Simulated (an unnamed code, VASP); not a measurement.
# TiO2 in VASP and in the unnamed code

```
CELL_PARAMETERS angstrom
-1.88897 1.88897 4.79140
1.88897 -1.88897 4.79140
1.88897 1.88897 -4.79140
ATOMIC_POSITIONS crystal
Ti 0.00000 0.02647 0.02647
Ti 0.75000 0.22353 0.47353
O 0.20730 0.20885 0.00154
O 0.95730 0.45903 0.50173
O 0.54270 0.04115 0.49846
O 0.79270 0.79097 0.99827
```

Change from the starting cell: mode 4 (137.9 1/cm) frozen in, largest displacement -0.100 Å.

Alike in both runs: task single point; functional r2SCAN; k mesh 8 × 8 × 8; occupations gaussian, width 0.05 eV; no spin polarisation.

|  | VASP | unnamed code |
| --- | --- | --- |
| version | VASP 6.6.1 | unnamed code |
| potentials or method | VASP PAW PBE potentials, release 64 (Ti_sv, O) | scalar-relativistic, plane waves, PAW |
| plane-wave cutoff (eV) | 520 | 500 |
| valence electrons in the cell | 48 | 48 |

```tsv
	VASP	unnamed code	unnamed code less VASP
gap on the k mesh at the Fermi level (eV)	2.70	2.68	-0.020
least direct gap on the mesh (eV)	3.03	3.01	-0.025
pressure (GPa)	2.3	1.0	-1.25
traceless stress, the component that is largest in VASP (GPa)	2.40	2.25	-0.153
rms of the force components (eV/Å)	0.237	0.195	-0.0417
```

VASP's potentials were made for PBE, not for r2SCAN. Atom by atom the forces differ by 0.054 eV/Å (rms over components).

Run times:

|  | VASP | unnamed code |
| --- | --- | --- |
| wall time | not given | 78 s |
| run on | 1 core | 2 threads |
| processor | Intel Xeon Platinum 8488C (Sapphire Rapids) | AMD EPYC (Zen 3) |
| launch command | `mpirun -np 1 vasp_std > vasp.out` | `dft run input.yaml --threads 2 --pin off --max-ram 5120MiB --backend cpu --events-out ev --progress --plain --runs-dir out` |

Each time is that of a single run on a shared host, so it is rough. A time includes anything else that the run computed. The unnamed code was a development build. These times show the scale of the cost.
